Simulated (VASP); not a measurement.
The system is BN.

```xyz
2
Lattice="0.0000 1.8075 1.8075 1.8075 0.0000 1.8075 1.8075 1.8075 0.0000" Properties=species:S:1:pos:R:3 pbc="T T T"
B     0.0000    0.0000    0.0000
N     2.7113    2.7113    2.7113
```

* Program: VASP 6.6.1
* Task: relaxation of cell and atoms
* Functional: LDA
* Potentials or basis: VASP PAW LDA potentials, release 64 (B, N)
* Cutoff: 600 eV
* k mesh: 10 × 10 × 10
* Occupations: gaussian, width 0.1 eV
* Spin: no spin polarisation

At the start: pressure -10.3 GPa; volume 5.91 Å³/atom.

Problem. How do energy, volume and symmetry change on relaxing?

Solution. Over 3 steps the energy falls by 5.2 meV/atom and the volume is 5.75 Å³/atom (-2.7 %); space group F-43m (No. 216, to 0.1 Å) before and after.

The path:
```tsv
step	energy change (eV)	largest force (eV/Å)	pressure (GPa)	volume (Å³)
1	0.0000	0.0000	-10.33	11.81
2	0.0016	0.0000	12.10	11.17
3	-0.0104	0.0000	-0.06	11.50
```

Final structure:
```
CELL_PARAMETERS angstrom
0.00000 1.79138 1.79138
1.79138 0.00000 1.79138
1.79138 1.79138 0.00000
ATOMIC_POSITIONS crystal
B 0.00000 0.00000 0.00000
N 0.75000 0.75000 0.75000
```

The LDA cell relaxation behind this (2 atoms in its input) took 11 s of wall time on one MPI rank of AMD EPYC (Zen 3). The command was `mpirun -np 1 vasp_std > vasp.out`. The host was shared with other jobs.
